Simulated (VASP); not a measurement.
Input of a VASP 6.6.1 run:

File INCAR:

```
SYSTEM = SiS3
ALGO = Normal
EDIFF = 1E-6
ENCUT = 500
GGA = PE
GGA_COMPAT = .False.
ISIF = 2
ISMEAR = 0
LASPH = .True.
LCHARG = .False.
LREAL = .False.
LWAVE = .False.
NBANDS = 19
NELM = 120
PREC = Accurate
SIGMA = 0.1
```

KPOINTS

```
k-points
0
Gamma
  6 6 6
  0 0 0
```

The input POSCAR:

```
SiS3
1.0
   -2.5823868862      2.5823868862      2.5823868862
    2.5823868862     -2.5823868862      2.5823868862
    2.5823868862      2.5823868862     -2.5823868862
Si S
1 3
Direct
    0.0000000000      0.0000000000      0.0000000000
    0.0000000000      0.5000000000      0.5000000000
    0.5000000000      0.0000000000      0.5000000000
    0.5000000000      0.5000000000      0.0000000000
```

Potentials or basis: VASP PAW PBE potentials, release 64 (Si, S).

Command:

```sh
$ cat potpaw_PBE.64/Si/POTCAR potpaw_PBE.64/S/POTCAR > POTCAR
$ mpirun -np 1 vasp_std > vasp.out
```

Task: Estimate the band gap on the k mesh.

Result: Zero (bands 11 and 12 overlap by 3.67 eV).

Task: What does it give for the pressure?

Result: -0.4 GPa.

Cost: the PBE single point behind this (4 atoms in its input) took 28 s (wall time) on one MPI rank of Intel Xeon 8481C. The host was shared with other jobs.
